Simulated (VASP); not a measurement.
Pb: single point with r2SCAN

The system is Pb.

```xyz
2
Lattice="3.4967 0.0000 0.0000 -1.7484 3.0282 0.0000 0.0000 0.0000 5.8603" Properties=species:S:1:pos:R:3 pbc="T T T"
Pb    0.0000    2.0188    1.4651
Pb    1.7484    1.0094    4.3952
```

This isn't the form of Pb at room conditions, which is fcc.

- Program: VASP 6.6.1
- Task: single point
- Functional: r2SCAN
- Potentials or basis: VASP PAW PBE potentials, release 64 (Pb_d)
- Cutoff: 520 eV
- k mesh: 12 × 12 × 8
- Occupations: gaussian, width 0.1 eV
- Spin: no spin polarisation

| Quantity | Value |
| --- | --- |
| Pressure | 0.0 GPa |
| Band gap on the k mesh | zero (bands 14 and 15 overlap by 8.01 eV) |

Levels at points of the mesh, in eV from the Fermi level:
```
           k point  band 10  band 11  band 12  band 13  band 14  band 15  band 16  band 17  band 18  band 19
(0.00, 0.00, 0.00)   -17.42   -12.11    -8.66    -4.27     5.99     5.99     7.20     7.71     7.71     9.54
(0.50, 0.00, 0.00)   -17.38    -8.52    -7.33    -3.07    -1.71    -0.46     1.89     2.34     5.69     6.75
(0.00, 0.00, 0.50)   -17.48   -10.94   -10.94     0.52     0.52     6.81     6.81     6.81     6.81    10.09
(0.50, 0.00, 0.50)   -17.39    -7.77    -7.77    -3.72    -3.72     3.44     3.44     3.65     3.65     7.41
```

Run time: 9.3 min on 1 thread of Intel(R) Xeon(R) Platinum 8259CL CPU @ 2.50GHz (Skylake/Cascade Lake), with other jobs on the host, peak memory 0.26 GiB.

Caveat: the PAW data sets were made with another functional, which shifts forces and pressure a little; spin-orbit coupling is left out, which moves the levels of the heavy elements.
